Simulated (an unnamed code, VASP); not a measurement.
MgSe in VASP and in the unnamed code

```xyz
2
Lattice="0.0000 2.7545 2.7545 2.7545 0.0000 2.7545 2.7545 2.7545 0.0000" Properties=species:S:1:pos:R:3 pbc="T T T"
Mg    0.0000    0.0000    0.0000
Se    2.7545    2.7545    2.7545
```

Alike in both runs: functional PBE; k mesh 8 × 8 × 8; occupations gaussian, width 0.02 eV; no spin polarisation.

The unnamed code relaxed the structure, and its values are those at the end. VASP's run is a single point on that final structure, the one shown.

|  | VASP | unnamed code |
| --- | --- | --- |
| version | VASP 6.6.1 | unnamed code |
| potentials or method | VASP PAW PBE potentials, release 64 (Mg, Se), cutoff 600 eV | scalar-relativistic, plane waves, PAW |
| valence electrons in the cell | 8 | 26 |

```tsv
	VASP	unnamed code	unnamed code less VASP
gap on the k mesh at the Fermi level (eV)	1.75	1.77	+0.023
least direct gap on the mesh (eV)	2.39	2.40	+0.011
pressure (GPa)	-0.1	0.0	+0.13
```

VASP's potentials hold 8 valence electrons a cell and the unnamed code's 26, so a difference there can come from the potentials and not from the codes.

Cost of the runs:

- unnamed code: 10 s of wall time on 1 thread of an Intel Xeon at 2.3 GHz, started by `dft run input.yaml --threads 1 --pin off --max-ram 2304MiB --backend cpu --events-out ev --progress --plain --runs-dir out`.

Each run was timed once on a shared host, so it is rough. The unnamed code's time covers its whole relaxation, of 4 steps. The unnamed code was a development build. These times show the scale of the cost.
